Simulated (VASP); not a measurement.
Input of a VASP 6.6.1 run:

The input INCAR:

```
SYSTEM = In2WSe3
ALGO = Normal ; EDIFF = 1E-6
ENCUT = 500 ; GGA = PE
GGA_COMPAT = .FALSE. ; ISIF = 2
ISMEAR = 0 ; LASPH = .TRUE.
LCHARG = .TRUE. ; LELF = .TRUE.
LREAL = .FALSE. ; LVHAR = .TRUE.
LWAVE = .FALSE. ; NBANDS = 38
NELM = 120 ; PREC = Accurate
SIGMA = 0.15
```

File KPOINTS:

```
k-points
0
G
  3 3 2
  0 0 0
```

File POSCAR:

```
In2WSe3
1.0
    3.7755907599      0.0000000000      0.0000000000
    0.0000000000      3.7755907599      0.0000000000
    0.0000000000      0.0000000000      9.2295984970
In W Se
2 1 3
Direct
    0.0000000000      0.5000000000      0.7192890066
    0.5000000000      0.0000000000      0.2807109934
    0.0000000000      0.0000000000      0.0000000000
    0.0000000000      0.5000000000      0.3735354801
    0.5000000000      0.0000000000      0.6264645199
    0.5000000000      0.5000000000      0.0000000000
```

Potentials or basis: VASP PAW PBE potentials, release 64 (In_d, W_sv, Se).

Command:

```bash
$ cat potpaw_PBE.64/In_d/POTCAR potpaw_PBE.64/W_sv/POTCAR potpaw_PBE.64/Se/POTCAR > POTCAR
$ mpirun -np 1 vasp_std > vasp.out
```

Task: Estimate the largest force.

Result: 0.018 eV/Å.

Task: Estimate the band gap on the k mesh.

Result: Zero (bands 29 and 30 overlap by 0.54 eV).

Forces on the atoms (eV/Å):
```
In   0.000  0.000  0.014
In   0.000  0.000 -0.014
W    0.000  0.000  0.000
Se   0.000  0.000  0.018
Se   0.000  0.000 -0.018
Se   0.000  0.000  0.000
```

Caveat: the k points lie up to 0.55 Å⁻¹ apart, too coarse for converged energies and pressures of a metal; spin-orbit coupling is left out, which moves the levels of the heavy elements.

Run time: the PBE single point behind this (6 atoms in its input) needed 43 s on one MPI rank of Intel Xeon 8481C. The host was shared with other jobs.
